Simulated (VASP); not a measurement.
GaGe3, 4 atoms in the cell. Symmetry: Pm-3m, No. 221, cubic system. The conventional cell has a = 4.270 Å, b = 4.270 Å, c = 4.270 Å, α = 90.00°, β = 90.00°, γ = 90.00°. Ga (site symmetry m-3m) has 12 Ge at 3.02 Å within 4.0 Å. Ge (site symmetry 4/mmm) has 4 Ga at 3.02 Å and 8 Ge at 3.02 Å within 4.0 Å. 

- Program: VASP 6.6.1
- Task: relaxation of cell and atoms
- Functional: PBE
- Potentials or basis: VASP PAW PBE potentials, release 64 (Ga_d, Ge_d)
- Cutoff: 500 eV
- k mesh: 5 × 5 × 5
- Occupations: gaussian, width 0.1 eV
- Spin: no spin polarisation
- Dipole correction: no
- Further INCAR settings: ALGO = Normal; EDIFF = 1e-07; IBRION = 2; EDIFFG = -0.02; NSW = 80; ISIF = 3

Potentials or basis: VASP PAW PBE potentials, release 64 (Ga_d, Ge_d).

Launch:

```console
$ cat potpaw_PBE.64/Ga_d/POTCAR potpaw_PBE.64/Ge_d/POTCAR > POTCAR
$ mpirun -np 1 vasp_std > vasp.out
```

Hardware: 1 thread of Intel Xeon 8481C, on a shared host.

Problem. How long does it take, and how much memory?

Solution. Run time: 25 s on 1 thread of Intel Xeon 8481C, with other jobs on the host, peak memory 0.19 GiB. Counts: scf iterations 22, k points 10, ion steps 2.
